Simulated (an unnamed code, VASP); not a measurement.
**CdS in VASP and in the unnamed code**

```
Cd S
1.0
     0.00000    2.87708    2.87708
     2.87708    0.00000    2.87708
     2.87708    2.87708    0.00000
Cd S
1 1
Cartesian
  0.0000 0.0000 0.0000
  4.3156 4.3156 4.3156
```

Alike in both runs: task single point; functional PBE; k mesh 8 × 8 × 8; occupations fermi-dirac, width 0.05 eV; non-collinear spin, spin-orbit coupling.

|  | VASP | unnamed code |
| --- | --- | --- |
| version | VASP 6.6.1 | unnamed code |
| potentials or method | VASP PAW PBE potentials, release 64 (Cd_sv_GW, S) | unnamed-code PAW |
| plane-wave cutoff (eV) | 630 | 420 |
| valence electrons in the cell | 26 | 26 |

|  | VASP | unnamed code | unnamed code less VASP |
| --- | --- | --- | --- |
| pressure (GPa) | 5.7 | 5.7 | +0.08 |

With one functional, cell and mesh, what is left measures potentials, basis and numerics.

How long it took:

- unnamed code: 4.6 s of wall time on 2 threads of an AMD EPYC 7B13 (Zen 3), started by `dft run input.yaml --threads 2 --pin off --max-ram 5120MiB --backend cpu --events-out ev --progress --plain --runs-dir out`.

Each run was timed once on a shared host, so it is rough. A run may also have computed things that aren't shown. The unnamed code was a development build.
